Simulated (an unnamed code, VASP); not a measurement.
SnSe2 in VASP and in the unnamed code

```
CELL_PARAMETERS angstrom
3.83602 0.00000 0.00000
-1.91801 3.32209 0.00000
0.00000 0.00000 6.00446
ATOMIC_POSITIONS crystal
Sn 0.00000 0.00000 0.00000
Se 0.33333 0.66667 0.26554
Se 0.66667 0.33333 0.73446
```

Alike in both runs: functional PBE; dispersion D4; k mesh 12 × 12 × 4; no spin polarisation.

The unnamed code relaxed the structure, and its values are those at the end. VASP's run is a single point on that final structure, the one shown.

```csv
,VASP,unnamed code
version,VASP 6.6.1,unnamed code
potentials or method,"VASP PAW PBE potentials, release 64 (Sn_d, Se), cutoff 520 eV","plane waves, PAW"
occupations,"gaussian, width 0.01 eV",fixed
valence electrons in the cell,26,46
```

|  | VASP | unnamed code | unnamed code less VASP |
| --- | --- | --- | --- |
| pressure (GPa) | 0.1 | 0.0 | -0.08 |
| rms of the force components (eV/Å) | 0.010 | 0.003 | -0.0069 |

VASP's potentials hold 26 valence electrons a cell and the unnamed code's 46, so a difference there can come from the potentials and not from the codes.
